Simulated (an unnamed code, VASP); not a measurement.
**One calculation of HfN, two programs**

```
Hf N
1.0
     0.00000    2.34936    2.43972
     2.34936    0.00000    2.43972
     2.34936    2.34936    0.00000
Hf N
1 1
Direct
  0.00000 0.00000 0.00000
  0.50000 0.50000 0.50000
```

Change from the starting cell: strain +0.040 along x and y, +0.080 along z, atoms carried along.

Alike in both runs: task single point; functional PBE; k mesh 18 × 18 × 18; occupations gaussian, width 0.15 eV; no spin polarisation.

|  | VASP | unnamed code |
| --- | --- | --- |
| version | VASP 6.6.1 | unnamed code |
| potentials or method | VASP PAW PBE potentials, release 64 (Hf_pv, N) | scalar-relativistic, plane waves, PAW |
| plane-wave cutoff (eV) | 520 | 420 |
| valence electrons in the cell | 15 | 31 |

|  | VASP | unnamed code | unnamed code less VASP |
| --- | --- | --- | --- |
| gap on the k mesh at the Fermi level (eV) | none | none | - |
| pressure (GPa) | -27.9 | -26.1 | +1.82 |
| traceless stress, the component that is largest in VASP (GPa) | -4.65 | -4.82 | -0.165 |

A gap of «none» marks a metal or a gap that the smearing closes. VASP's potentials hold 15 valence electrons a cell and the unnamed code's 31, so a difference there can come from the potentials and not from the codes.

Neither program's run includes spin-orbit coupling.

Time and hardware:

- unnamed code: 12 s of wall time on 1 thread of an Arm Neoverse V1, started by `dft run input.yaml --threads 1 --pin off --max-ram 2560MiB --backend cpu --events-out ev --progress --plain --runs-dir out`.

Each run was timed once on a host shared with other jobs, which can slow it. A time includes anything else that the run computed. The unnamed code was a development build. These times show the scale of the cost.
